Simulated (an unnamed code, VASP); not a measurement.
GeSe in VASP and in the unnamed code

```
Se Ge
1.0
    11.00162    0.00000    0.00000
     0.00000    3.89492    0.00000
     0.00000    0.00000    4.46590
Se Ge
4 4
Direct
  0.14800 0.25000 0.50300
  0.64800 0.25000 0.99700
  0.35200 0.75000 0.00300
  0.85200 0.75000 0.49700
  0.87900 0.25000 0.10600
  0.37900 0.25000 0.39400
  0.62100 0.75000 0.60600
  0.12100 0.75000 0.89400
```

Change from the starting cell: volume scaled by 1.06.

Alike in both runs: task single point; functional PBE; k mesh 3 × 7 × 6; occupations fermi-dirac, width 0.05 eV; no spin polarisation.

|  | VASP | unnamed code |
| --- | --- | --- |
| version | VASP 6.6.1 | unnamed code |
| potentials or method | VASP PAW PBE potentials, release 64 (Se, Ge_d), cutoff 500 eV | all-electron LAPW, scalar-relativistic |

The unnamed code gave:

```
gap on the k mesh at the Fermi level (eV)                     : 0.76
least direct gap on the mesh (eV)                             : 0.84
pressure (GPa)                                                : -0.2
traceless stress, the component that is largest in VASP (GPa) : 0.47
rms of the force components (eV/Å)                            : 0.116
```

Q: Which values does VASP return?

A: gap on the k mesh at the Fermi level (eV): 0.75; least direct gap on the mesh (eV): 0.83; pressure (GPa): -0.2; traceless stress, the component that is largest in VASP (GPa): 0.49; rms of the force components (eV/Å): 0.108.

Atom by atom the forces differ by 0.010 eV/Å (rms over components). The unnamed code ran all-electron here, and VASP with PAW potentials.

Run times:

- unnamed code: 45 s of wall time on 4 threads of an Intel Xeon at 2.7 GHz, started by `dft run input.yaml --threads 4 --pin off --max-ram 12288MiB --backend cpu --events-out ev --progress --plain --runs-dir out`.

Each run was timed once on a host shared with other jobs, which can slow it. A time includes anything else that the run computed. The unnamed code was a development build.
